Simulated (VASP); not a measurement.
# Cr (Fm-3m) in VASP: a series of runs

Runs on Cr. Level: PBE. Tasks: single point.

All numbers are computed with VASP 6.6.1; they aren't measurements. Logs are shortened: lines on timing, memory, paths and dates and some standing lists are left out, and cuts for length are marked.

## 1. The cell of the first run

Symmetry: Fm-3m, No. 225, cubic system. The conventional cell has a = 3.471 Å, b = 3.471 Å, c = 3.471 Å, α = 90.00°, β = 90.00°, γ = 90.00°. Within 3.2 Å of Cr (site symmetry m-3m) lie 12 Cr at 2.45 Å.

## 2. Single point, PBE (volume scaled by 0.88)

Contents of INCAR:

```
SYSTEM = Cr
PREC = Accurate
ENCUT = 520
EDIFF = 1E-6
ISMEAR = 0
SIGMA = 0.1
LREAL = .FALSE.
LASPH = .TRUE.
NELM = 80
ALGO = Normal
ISIF = 2
LWAVE = .FALSE.
LCHARG = .FALSE.
GGA = PE
NBANDS = 12
```

Contents of KPOINTS:

```
regular mesh
0
G
  20 20 20
  0 0 0
```

Contents of POSCAR:

```
Cr
1.0
    0.0000000000      1.7353000891      1.7353000891
    1.7353000891      0.0000000000      1.7353000891
    1.7353000891      1.7353000891      0.0000000000
Cr
1
Direct
    0.0000000000      0.0000000000      0.0000000000
```

Potentials or basis: VASP PAW PBE potentials, release 64 (Cr_pv).

On the command line:

```
> cat potpaw_PBE.64/Cr_pv/POTCAR > POTCAR
> mpirun -np 1 vasp_std > vasp.out
```

OUTCAR:

```text
SYSTEM = Cr
   PREC = Accurate
   ENCUT = 520
   EDIFF = 1E-6
   ISMEAR = 0
   LREAL = .FALSE.
   LASPH = .TRUE.
   NELM = 80
   ISIF = 2
   GGA = PE

 ion  position               nearest neighbor table
   1  0.000  0.000  0.000-

  LATTYP: Found a face centered cubic cell.
 ALAT       =     3.4706001782

  Lattice vectors:

 A1 = (   0.0000000000,   1.7353000891,   1.7353000891)
 A2 = (   1.7353000891,   0.0000000000,   1.7353000891)
 A3 = (   1.7353000891,   1.7353000891,   0.0000000000)

Analysis of symmetry for initial positions (statically):
=====================================================================
 Subroutine PRICEL returns:
 Original cell was already a primitive cell.

 Routine SETGRP: Setting up the symmetry group for a
 face centered cubic supercell.

 Subroutine GETGRP returns: Found 48 space group operations
 (whereof 48 operations were pure point group operations)
 out of a pool of 48 trial point group operations.

The static configuration has the point symmetry O_h .

Analysis of symmetry for dynamics (positions and initial velocities):
=====================================================================
 Subroutine PRICEL returns:
 Original cell was already a primitive cell.

 Routine SETGRP: Setting up the symmetry group for a
 face centered cubic supercell.

 Subroutine GETGRP returns: Found 48 space group operations
 (whereof 48 operations were pure point group operations)
 out of a pool of 48 trial point group operations.

The dynamic configuration has the point symmetry O_h .

 Subroutine INISYM returns: Found 48 space group operations
 (whereof 48 operations are pure point group operations),
 and found     1 'primitive' translations

----------------------------------------------------------------------------------------

                                     Primitive cell

  volume of cell :      10.4509

  direct lattice vectors                    reciprocal lattice vectors
     0.000000000  1.735300089  1.735300089    -0.288134602  0.288134602  0.288134602
     1.735300089  0.000000000  1.735300089     0.288134602 -0.288134602  0.288134602
     1.735300089  1.735300089  0.000000000     0.288134602  0.288134602 -0.288134602

  length of vectors
     2.454084921  2.454084921  2.454084921     0.499063770  0.499063770  0.499063770

  position of ions in fractional coordinates (direct lattice)
     0.000000000  0.000000000  0.000000000

  ion indices of the primitive-cell ions
   primitive index   ion index
                 1           1

----------------------------------------------------------------------------------------

 KPOINTS: regular mesh

Automatic generation of k-mesh.
 Grid dimensions read from file:
 generate k-points for:   20   20   20

 Generating k-lattice:

  Cartesian coordinates                     Fractional coordinates (reciprocal lattice)
    -0.014406730  0.014406730  0.014406730     0.050000000  0.000000000  0.000000000
     0.014406730 -0.014406730  0.014406730     0.000000000  0.050000000  0.000000000
     0.014406730  0.014406730 -0.014406730     0.000000000  0.000000000  0.050000000

  Length of vectors
     0.024953188  0.024953188  0.024953188

  Shift w.r.t. Gamma in fractional coordinates (k-lattice)
     0.000000000  0.000000000  0.000000000

 Subroutine IBZKPT returns following result:
 ===========================================

 Found    256 irreducible k-points:

 Following reciprocal coordinates:
            Coordinates               Weight
  0.000000  0.000000  0.000000      1.000000
  0.050000  0.000000  0.000000      8.000000
  0.100000  0.000000  0.000000      8.000000
  0.150000  0.000000  0.000000      8.000000
  0.200000  0.000000  0.000000      8.000000
  0.250000  0.000000  0.000000      8.000000
[... 16 lines left out ...]
 -0.400000  0.050000  0.000000     24.000000
 -0.350000  0.050000  0.000000     24.000000
 [... further k-points ...]
   k-points           NKPTS =    256   k-points in BZ     NKDIM =    256   number of bands    NBANDS=     12
   number of dos      NEDOS =    301   number of ions     NIONS =      1
   total plane-waves  NPLWV =   5832
   dimension x,y,z NGX =    18 NGY =   18 NGZ =   18
   dimension x,y,z NGXF=    36 NGYF=   36 NGZF=   36
   ions per type =               1
   NGX,Y,Z   is equivalent  to a cutoff of  12.19, 12.19, 12.19 a.u.
   NGXF,Y,Z  is equivalent  to a cutoff of  24.39, 24.39, 24.39 a.u.
 SYSTEM =  Cr
   PREC   = accura    normal or accurate (medium, high low for compatibility)
   ISTART =      0    job   : 0-new  1-cont  2-samecut
   ICHARG =      2    charge: 1-file 2-atom 10-const
   ISPIN  =      1    spin polarized calculation?
   LNONCOLLINEAR =      F non collinear calculations
   LSORBIT =      F    spin-orbit coupling
   LASPH  =      T    aspherical Exc in radial PAW
   ENCUT  =  520.0 eV  38.22 Ry    6.18 a.u.   4.56  4.56  4.56*2*pi/ulx,y,z
   NELM   =     80;   NELMIN=  2; NELMDL= -5     # of ELM steps
   EDIFF  = 0.1E-05   stopping-criterion for ELM
   LREAL  =      F    real-space projection
   EDIFFG = 0.1E-04   stopping-criterion for IOM
   NSW    =      0    number of steps for IOM
   IBRION =     -1    ionic relax: 0-MD 1-quasi-New 2-CG
   NFREE  =      0    steps in history (QN), initial steepest desc. (CG)
   ISIF   =      2    stress and relaxation
   ISYM   =      2    0-nonsym 1-usesym 2-fastsym
   POTIM  = 0.5000    time-step for ionic-motion
   TEBEG  =    0.0;   TEEND  =   0.0 temperature during run
   PSTRESS=    0.0 pullay stress
   NELECT =      12.0000    total number of electrons
   NUPDOWN=      -1.0000    fix difference up-down
   EMIN   =  10.00;   EMAX   =-10.00  energy-range for DOS
   EFERMI =   0.00;   METHOD = LEGACY
   ISMEAR =     0;   SIGMA  =   0.10  broadening in eV -4-tet -1-fermi 0-gaus
   EFERMI_NEDOS =   21; number of points for ismear=-14 and -15
   IALGO  =     38    algorithm
   IMIX   =      4    mixing-type and parameters
     AMIX     =   0.40;   BMIX     =  1.00
     AMIX_MAG =   1.60;   BMIX_MAG =  1.00
  volume/ion in A,a.u.               =      10.45        70.53
  Fermi-wavevector in a.u.,A,eV,Ry     =   1.714289  3.239536 39.984613  2.938786
  Thomas-Fermi vector in A             =   2.791874
   LORBIT       =      0    0 simple, 1 ext, 2 COOP (PROOUT), +10 PAW based schemes
   GGA     = PE    functional components
   LHFCALC =     F    Hartree Fock is set to
   AEXX    =    0.0000 exact exchange contribution
   IVDW    =     0    specifies the selected vdW correction
   LEPSILON=     F    determine dielectric tensor
   LRPA    =     F    only Hartree local field effects (RPA)
 non-spin polarized calculation
 Gauss-broadening in eV      SIGMA  =   0.10
  energy-cutoff  :      520.00
  volume of cell :       10.45
 maximum number of plane-waves:       295
   NGX =  9   NGY =  9   NGZ =  9

 number of electron      11.9999999 magnetization

 Free energy of the ion-electron system (eV)
  ---------------------------------------------------
  ext. energy  EPLUGINS =         0.00000000
  ---------------------------------------------------
  free energy    TOTEN  =        -8.97303773 eV

  energy without entropy =       -8.96570659  energy(sigma->0) =       -8.96937216

 E-fermi :  12.1729     XC(G=0): -14.2466

 val. band max:       12.1657837524   @ k =   0.2000   0.1500   0.0500
 cond. band min:      12.1862060958   @ k =   0.3000   0.1000   0.0500
 fundamental gap:      0.0204223435
 Fermi energy:        12.1728830195

 k-point     1 :       0.0000    0.0000    0.0000
  band No.  band energies     occupation
      1     -29.9325      2.00000
      2     -29.9325      2.00000
      3     -29.9325      2.00000
      4       4.2837      2.00000
      5      11.6429      2.00000
      6      11.6429      2.00000
      7      11.6429      2.00000
      8      13.7552      0.00000
      9      13.7552      0.00000
     10      19.8701      0.00000
     11      32.7962      0.00000
     12      39.2266      0.00000

 k-point     2 :       0.0500    0.0000    0.0000
  band No.  band energies     occupation
      1     -29.9651      2.00000
      2     -29.9365      2.00000
      3     -29.9364      2.00000
      4       4.3983      2.00000
      5      11.5836      2.00000
      6      11.6836      2.00000
      7      11.6836      2.00000
      8      13.7305      0.00000
      9      13.7305      0.00000
     10      19.8700      0.00000
     11      32.8796      0.00000
     12      38.2674      0.00000

 k-point     3 :       0.1000    0.0000    0.0000
  band No.  band energies     occupation
      1     -30.0590      2.00000
      2     -29.9478      2.00000
      3     -29.9478      2.00000
      4       4.7332      2.00000
      5      11.4219      2.00000
      6      11.7926      2.00000
      7      11.7926      2.00000
      8      13.6721      0.00000
      9      13.6721      0.00000
     10      19.8700      0.00000
     11      33.0471      0.00000
     12      36.4566      0.00000

 k-point     4 :       0.1500    0.0000    0.0000
  band No.  band energies     occupation
      1     -30.2039      2.00000
      2     -29.9654      2.00000
      3     -29.9654      2.00000
      4       5.2600      2.00000
      5      11.2037      2.00000
      6      11.9263      1.99951
      7      11.9263      1.99951
      8      13.6291      0.00000
      9      13.6291      0.00000
     10      19.8699      0.00000
     11      32.9019      0.00000
     12      34.8248      0.00000

 k-point     5 :       0.2000    0.0000    0.0000
  band No.  band energies     occupation
      1     -30.3840      2.00000
      2     -29.9876      2.00000
      3     -29.9876      2.00000
      4       5.9235      2.00000
      5      11.0023      2.00000
      6      12.0098      1.97891
      7      12.0098      1.97891
      8      13.6809      0.00000
      9      13.6809      0.00000
     10      19.8698      0.00000
     11      31.6421      0.00000
     12      34.1480      0.00000

 k-point     6 :       0.2500    0.0000    0.0000
  band No.  band energies     occupation
      1     -30.5805      2.00000
      2     -30.0120      2.00000
      3     -30.0120      2.00000
      4       6.6257      2.00000
      5      10.9239      2.00000
      6      11.9853      1.99203
      7      11.9853      1.99203
      8      13.8840      0.00000
      9      13.8840      0.00000
     10      19.8695      0.00000
     11      29.8302      0.00000
     12      33.7688      0.00000

 k-point     7 :       0.3000    0.0000    0.0000
  band No.  band energies     occupation
      1     -30.7738      2.00000
      2     -30.0364      2.00000
      3     -30.0364      2.00000
      4       7.2175      2.00000
      5      11.1062      2.00000
      6      11.8724      1.99998
      7      11.8724      1.99998
      8      14.2075      0.00000
      9      14.2075      0.00000
     10      19.8691      0.00000
     11      27.9830      0.00000
     12      33.2473      0.00000

 k-point     8 :       0.3500    0.0000    0.0000
  band No.  band energies     occupation
      1     -30.9457      2.00000
      2     -30.0583      2.00000
      3     -30.0583      2.00000
      4       7.5711      2.00000
      5      11.6332      2.00000
      6      11.7291      2.00000
      7      11.7291      2.00000
      8      14.5707      0.00000
      9      14.5707      0.00000
     10      19.8685      0.00000
     11      26.2339      0.00000
     12      32.6713      0.00000
[... 166 lines left out ...]
 k-point    20 :       0.4500    0.0500    0.0000
  band No.  band energies     occupation
      1     -31.1344      2.00000
      2     -30.0980      2.00000
      3     -30.0965      2.00000
      4       7.8157      2.00000
      5      11.4134      2.00000
      6      11.6166      2.00000
      7      12.6224      0.00000
      8      15.1508      0.00000
      9      15.3020      0.00000
     10      19.8666      0.00000
     11      23.9110      0.00000
     12      31.9573      0.00000

 k-point    21 :       0.5000    0.0500    0.0000
  band No.  band energies     occupation
      1     -31.1820      2.00000
      2     -30.1101      2.00000
      3     -30.0974      2.00000
      4       7.8222      2.00000
      5      11.3715      2.00000
      6      11.5577      2.00000
      7      13.0138      0.00000
      8      15.2043      0.00000
      9      15.5812      0.00000
     10      19.8654      0.00000
     11      23.2227      0.00000
     12      31.7728      0.00000

 k-point    22 :      -0.4500    0.0500    0.0000
  band No.  band energies     occupation
      1     -31.1722      2.00000
      2     -30.1144      2.00000
      3     -30.0906      2.00000
      4       7.8228      2.00000
      5      11.3937      2.00000
      6      11.5575      2.00000
      7      12.9409      0.00000
      8      15.0978      0.00000
      9      15.6031      0.00000
     10      19.8657      0.00000
     11      23.3690      0.00000
     12      31.8030      0.00000

 k-point    23 :      -0.4000    0.0500    0.0000
  band No.  band energies     occupation
      1     -31.1059      2.00000
      2     -30.1105      2.00000
      3     -30.0767      2.00000
      4       7.8097      2.00000
      5      11.4763      2.00000
      6      11.6173      2.00000
      7      12.4334      0.00023
      8      14.8459      0.00000
      9      15.3966      0.00000
     10      19.8671      0.00000
     11      24.2936      0.00000
     12      32.0429      0.00000

 k-point    24 :      -0.3500    0.0500    0.0000
  band No.  band energies     occupation
      1     -30.9887      2.00000
      2     -30.0987      2.00000
      3     -30.0569      2.00000
      4       7.7227      2.00000
      5      11.5877      2.00000
      6      11.7297      2.00000
      7      11.7525      2.00000
      8      14.4890      0.00000
      9      15.0683      0.00000
     10      19.8683      0.00000
     11      25.7256      0.00000
     12      32.4606      0.00000

 [... further k-points ...]
[... 5 lines left out ...]
  --------------------------------------------------------------------------------------
  -------------------------------------------------------------------------------------
  Total        2.5506713      2.5506713      2.5506713      0.0000000      0.0000000      0.0000000
  in kB      391.0311138    391.0311138    391.0311138      0.0000000      0.0000000      0.0000000
  external PRESSURE =     391.0311138 kB  Pullay stress =       0.0000000 kB

 VOLUME and BASIS-vectors are now :
 -----------------------------------------------------------------------------
  energy-cutoff  :      520.00
  volume of cell :       10.45
      direct lattice vectors                 reciprocal lattice vectors
     0.000000000  1.735300089  1.735300089    -0.288134602  0.288134602  0.288134602
     1.735300089  0.000000000  1.735300089     0.288134602 -0.288134602  0.288134602
     1.735300089  1.735300089  0.000000000     0.288134602  0.288134602 -0.288134602

 POSITION                                       TOTAL-FORCE (eV/Angst)
 -----------------------------------------------------------------------------------
      0.00000      0.00000      0.00000         0.000000      0.000000     -0.000000
 -----------------------------------------------------------------------------------
    total drift:                                0.000000     -0.000000     -0.000000

  FREE ENERGIE OF THE ION-ELECTRON SYSTEM (eV)
  ---------------------------------------------------
  free  energy   TOTEN  =        -8.9730377251 eV

  energy  without entropy=       -8.9657065948  energy(sigma->0) =       -8.96937216
```

It took 26 s on 1 thread of Intel Xeon 8259CL, shared host; peak memory 0.14 GiB.

What came out:

| Quantity | Value |
| --- | --- |
| Free energy | -8.9730 eV |
| Pressure | 39.1 GPa |
| Band gap on the k mesh | zero (band 6 reaches 15.17 eV, above the bottom of band 7 at 11.64 eV) |

Levels at points of the mesh, in eV from the Fermi level:
```csv
k point,band 3,band 4,band 5,band 6,band 7,band 8,band 9,band 10
"(0.00, 0.00, 0.00)",-42.11,-7.89,-0.53,-0.53,-0.53,1.58,1.58,7.70
"(0.50, 0.00, 0.00)",-42.26,-4.43,-0.69,-0.69,1.18,3.03,3.03,7.69
"(0.50, 0.50, 0.00)",-42.54,-4.86,-3.91,2.99,3.41,3.41,4.43,7.69
```

Caveat: the run has no spin polarisation. Spin polarisation is off, so any magnetic state and its effect on volume and gap are missing.

[end of part 1 of 2]
